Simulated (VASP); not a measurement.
LuGaP2, 4 atoms in the cell. Symmetry: R-3m, No. 166, trigonal system. Conventional cell: a = 3.791 Å, b = 3.791 Å, c = 18.407 Å, α = 90.00°, β = 90.00°, γ = 120.00°. Ga (site symmetry -3m) has 6 P at 2.60 Å within 3.4 Å. Within 3.6 Å of Lu (site symmetry -3m) lie 6 P at 2.75 Å. Within 3.4 Å of P (site symmetry 3m) lie 3 Ga at 2.60 Å and 3 Lu at 2.75 Å. 

```yaml
Program: VASP 6.6.1
Task: single point
Functional: r2SCAN
Potentials_or_basis: VASP PAW PBE potentials, release 64 (Ga_d, Lu, P)
Cutoff: 520 eV
k_mesh: 6 × 6 × 6
Occupations: fermi-dirac, width 0.02 eV
Spin: no spin polarisation
Dipole_correction: no
Further_INCAR_settings: ALGO = Normal; EDIFF = 1e-06; NBANDS = 32
```

Potentials or basis: VASP PAW PBE potentials, release 64 (Ga_d, Lu, P).

Command:

```bash
$ cat potpaw_PBE.64/Ga_d/POTCAR potpaw_PBE.64/Lu/POTCAR potpaw_PBE.64/P/POTCAR > POTCAR
$ cp INCAR.step1 INCAR
$ mpirun -np 1 vasp_std > vasp.out
$ cp INCAR.step2 INCAR
$ mpirun -np 1 vasp_std > vasp.out
```

Hardware: 1 thread of Intel Xeon 8481C, on a shared host.

How long does it take, and how much memory?

Wall time 12 min on 1 thread of Intel Xeon 8481C, on a shared host, peak memory 0.44 GiB. Counts: k points 32.
